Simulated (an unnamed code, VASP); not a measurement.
Two plane-wave programs on MoH5

```
H Mo
1.0
     0.00000    3.06310    3.06310
     3.06310    0.00000    3.06310
     3.06310    3.06310    0.00000
H Mo
5 1
Direct
  0.25000 0.25000 0.25000
  0.62426 0.12721 0.62426
  0.62426 0.62426 0.12721
  0.62426 0.62426 0.62426
  0.12721 0.62426 0.62426
  0.00000 0.00000 0.00000
```

Change from the starting cell: species swapped into the Be5Pt type (F-43m, No. 216).

Alike in both runs: task relaxation of cell and atoms; functional PBE; k mesh 6 × 6 × 6; occupations gaussian, width 0.1 eV; no spin polarisation.

|  | VASP | unnamed code |
| --- | --- | --- |
| version | VASP 6.6.1 | unnamed code |
| potentials or method | VASP PAW PBE potentials, release 64 (H, Mo_sv), cutoff 600 eV | scalar-relativistic, plane waves, PAW |
| valence electrons in the cell | 19 | 19 |

The unnamed code gave:

```
gap on the k mesh at the Fermi level, each at its own relaxed structure (eV) : none
relaxed volume (Å³/atom)                                                     : 4.82
relaxed cell length with the largest relative difference (Å)                 : 3.445
```

Question: Which values does VASP return?

Answer: gap on the k mesh at the Fermi level, each at its own relaxed structure (eV): none; relaxed volume (Å³/atom): 4.82; relaxed cell length with the largest relative difference (Å): 3.444.

A gap of «none» marks a metal or a gap that the smearing closes.

Noted on VASP's run: the volume moved by over 15 %.

Time and hardware:

|  | VASP | unnamed code |
| --- | --- | --- |
| wall time | not given | 9.3 s |
| run on | 1 core | 1 thread |
| processor | Intel Xeon 6975P-C (Granite Rapids) | Intel Xeon Platinum 8488C (Sapphire Rapids) |
| launch command | `mpirun -np 1 vasp_std > vasp.out` | `dft run input.yaml --threads 1 --pin off --max-ram 2048MiB --backend cpu --events-out ev --progress --plain --runs-dir out` |

Each time is that of a single run on a host shared with other jobs, which can slow it. The unnamed code's time covers its whole relaxation, of 9 steps. The unnamed code was a development build.
